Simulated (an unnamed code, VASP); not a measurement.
Two plane-wave programs on SbSe2

File INCAR:

```
ALGO = Normal
EDIFF = 1E-6
EDIFFG = -0.01
ENCUT = 600
GGA = PE
IBRION = 2
ISIF = 3
ISMEAR = 0
LASPH = True
LCHARG = False
LREAL = False
LWAVE = False
NELM = 60
NSW = 100
PREC = Accurate
SIGMA = 0.1
```

File KPOINTS:

```
k-points
0
Gamma
  12 12 8
```

Contents of POSCAR:

```
SbSe2
1.0
    4.2490797912      0.0000000000      0.0000000000
    0.0000000000      4.2490797912      0.0000000000
    0.0000000000      0.0000000000      5.5698699687
Sb Se
1 2
Direct
    0.0000000000      0.0000000000      0.5000000000
    0.5000000000      0.0000000000      0.7843052508
    0.0000000000      0.5000000000      0.2156947492
```

Input for the unnamed code:

```yaml
crystal:
  lattice:
    - [4.2490797912, 0.0, 0.0]
    - [0.0, 4.2490797912, 0.0]
    - [0.0, 0.0, 5.5698699687]
  atoms:
    - { symbol: Sb, position: [0.0, 0.0, 0.5] }
    - { symbol: Se, position: [0.5, 0.0, 0.7843052508] }
    - { symbol: Se, position: [0.0, 0.5, 0.2156947492] }
basis:
  ecutwfc: 420
kpoints:
  mp_grid: { grid: [12, 12, 8] }
hamiltonian:
  xc: pbe
scf:
  occupations: { method: gaussian, width: 0.1 }
output:
  forces: true
  stress: true
  eigenvalues: true
  write_density: true
  write_potential: true
  elf: true
  volumetric_format: npy
relax:
  adjacent_minimum: "off"
  f_tol: 0.01
  max_steps: 80
  cell: { stress_tol: 0.05 }
```

Change from the starting cell: species swapped into the AgI2 type (P-4m2, No. 115).

Alike in both runs: task relaxation of cell and atoms; functional PBE; k mesh 12 × 12 × 8; occupations gaussian, width 0.1 eV; no spin polarisation.

```csv
,VASP,unnamed code
version,VASP 6.6.1,unnamed code
potentials or method,"VASP PAW PBE potentials, release 64 (Sb, Se)","scalar-relativistic, plane waves, PAW"
plane-wave cutoff (eV),600,420
valence electrons in the cell,17,47
```

```tsv
	VASP	unnamed code	unnamed code less VASP
gap on the k mesh at the Fermi level, each at its own relaxed structure (eV)	none	none	-
relaxed volume (Å³/atom)	33.52	33.52	0.000
relaxed length of the cell vector where the two differ most in proportion (Å)	4.249	4.249	0.0000
```

A gap of «none» marks a metal or a gap that the smearing closes. VASP's potentials hold 17 valence electrons a cell and the unnamed code's 47, so a difference there can come from the potentials and not from the codes.

Spin-orbit coupling is off throughout. Noted on VASP's run: the relaxation stopped at its first step, so nothing moved.

How long it took:

|  | unnamed code | VASP |
| --- | --- | --- |
| wall time | 97 s | not given |
| run on | 1 thread | 1 core |
| processor | Arm Neoverse V1 | Intel Xeon Platinum 8488C (Sapphire Rapids) |
| launch command | `dft run input.yaml --threads 1 --pin off --max-ram 2560MiB --backend cpu --events-out ev --progress --plain --runs-dir out` | `mpirun -np 1 vasp_std > vasp.out` |

Each run was timed once on a shared host, so it is rough. The unnamed code's time covers its whole relaxation, of 2 steps. The unnamed code was a development build. These times show the scale of the cost.
